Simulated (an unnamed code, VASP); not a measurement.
# Two plane-wave programs on TiAl

Contents of POSCAR:

```
TiAl
1.0
    2.8672622327      0.0000000000      0.0000000000
   -1.4336311163      2.4458751038      0.0000000000
    0.0000000000      0.0000000000      4.6780830000
Ti Al
1 1
Direct
    0.0000000000      0.0000000000      0.0000000000
    0.3333333333      0.6666666667      0.5000000000
```

The input INCAR.step1:

```
PREC = Accurate ; ENCUT = 520
ISMEAR = 0 ; SIGMA = 0.15
LREAL = False ; LASPH = True
NELM = 80 ; NBANDS = 14
GGA = PE ; ALGO = Normal
EDIFF = 1E-4 ; LWAVE = True
LCHARG = False
```

The input INCAR.step2:

```
PREC = Accurate ; ENCUT = 520
EDIFF = 1E-6 ; ISMEAR = 0
SIGMA = 0.15 ; LREAL = False
LASPH = True ; NELM = 80
ALGO = Normal ; ISIF = 2
LWAVE = False ; LCHARG = False
METAGGA = R2SCAN ; LMIXTAU = True
NBANDS = 14 ; ISTART = 1
```

Contents of KPOINTS:

```
Automatic mesh
0
Gamma
  18 18 10
```

Input for the unnamed code:

```yaml
crystal:
  lattice:
    - [2.8672622327, 0.0, 0.0]
    - [-1.4336311163, 2.4458751038, 0.0]
    - [0.0, 0.0, 4.678083]
  atoms:
    - { symbol: Ti, position: [0.0, 0.0, 0.0] }
    - { symbol: Al, position: [0.3333333333, 0.6666666667, 0.5] }
basis:
  ecutwfc: 500
kpoints:
  mp_grid: { grid: [18, 18, 10] }
hamiltonian:
  xc: r2scan
scf:
  occupations: { method: gaussian, width: 0.15 }
output:
  forces: true
  stress: true
  eigenvalues: true
```

Change from the starting cell: strain -0.0150 x Voigt [0, 1, 0, 0, 0, 0], atoms carried along.

Alike in both runs: task single point; functional r2SCAN; k mesh 18 × 18 × 10; occupations gaussian, width 0.15 eV; no spin polarisation.

|  | VASP | unnamed code |
| --- | --- | --- |
| version | VASP 6.6.1 | unnamed code |
| potentials or method | VASP PAW PBE potentials, release 64 (Ti_sv, Al) | scalar-relativistic, plane waves, PAW |
| plane-wave cutoff (eV) | 520 | 500 |
| valence electrons in the cell | 15 | 15 |

```csv
,VASP,unnamed code,unnamed code less VASP
gap on the k mesh at the Fermi level (eV),none,none,-
pressure (GPa),0.6,0.5,-0.10
"traceless stress, the component that is largest in VASP (GPa)",-1.85,-1.86,-0.008
rms of the force components (eV/Å),0.031,0.031,0.0000
```

VASP's potentials were made for PBE, not for r2SCAN. Atom by atom the forces differ by 0.000 eV/Å (rms over components). A gap of «none» marks a metal or a gap that the smearing closes.

Cost of the runs:

- unnamed code: 79 s of wall time on 1 thread of an Intel Xeon at 2.5 GHz (Skylake/Cascade Lake), started by `dft run input.yaml --threads 1 --pin off --max-ram 2560MiB --backend cpu --events-out ev --progress --plain --runs-dir out`.

Each time is that of a single run on a host shared with other jobs, which can slow it. A time includes anything else that the run computed. The unnamed code was a development build. These times show the scale of the cost.
